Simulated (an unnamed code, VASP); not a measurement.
## CsSi2N3: VASP beside the unnamed code

```xyz
6
Lattice="5.4394 0.0000 0.0000 -2.7197 4.7107 0.0000 0.0000 0.0000 2.7424" Properties=species:S:1:pos:R:3 pbc="T T T"
Cs    0.0000    0.0000    0.0000
Si    2.7197    1.5702    0.0000
Si    0.0000    3.1404    0.0000
N     2.7197    0.0000    1.3712
N     1.3599    2.3553    1.3712
N    -1.3599    2.3553    1.3712
```

Change from the starting cell: species swapped into the NdAl3Ni2 type (P6/mmm, No. 191).

Alike in both runs: functional PBE; k mesh 6 × 6 × 6; occupations gaussian, width 0.1 eV; no spin polarisation.

The unnamed code relaxed the structure, and its values are those at the end. VASP's run is a single point on that final structure, the one shown.

```csv
,VASP,unnamed code
version,VASP 6.6.1,unnamed code
potentials or method,"VASP PAW PBE potentials, release 64 (Cs_sv, Si, N)","scalar-relativistic, plane waves, PAW"
plane-wave cutoff (eV),520,420
valence electrons in the cell,32,32
```

The unnamed code gave:

* gap on the k mesh at the Fermi level (eV): none
* pressure (GPa): 0.1

What did VASP give for the same quantities?

gap on the k mesh at the Fermi level (eV): none; pressure (GPa): 1.0.

A gap of «none» marks a metal or a gap that the smearing closes.

The k mesh is coarse, so the values compare programs but aren't converged. Spin-orbit coupling is off throughout.

Run times:

|  | VASP | unnamed code |
| --- | --- | --- |
| wall time | not given | 13 s |
| run on | 1 core | 1 thread |
| processor | Intel Xeon 8259CL | Arm Neoverse V1 |
| launch command | `mpirun -np 1 vasp_std > vasp.out` | `dft run input.yaml --threads 1 --pin off --max-ram 2560MiB --backend cpu --events-out ev --progress --plain --runs-dir out` |

Each run was timed once on a shared host, so it is rough. The unnamed code's time covers its whole relaxation, of 4 steps. The unnamed code was a development build.
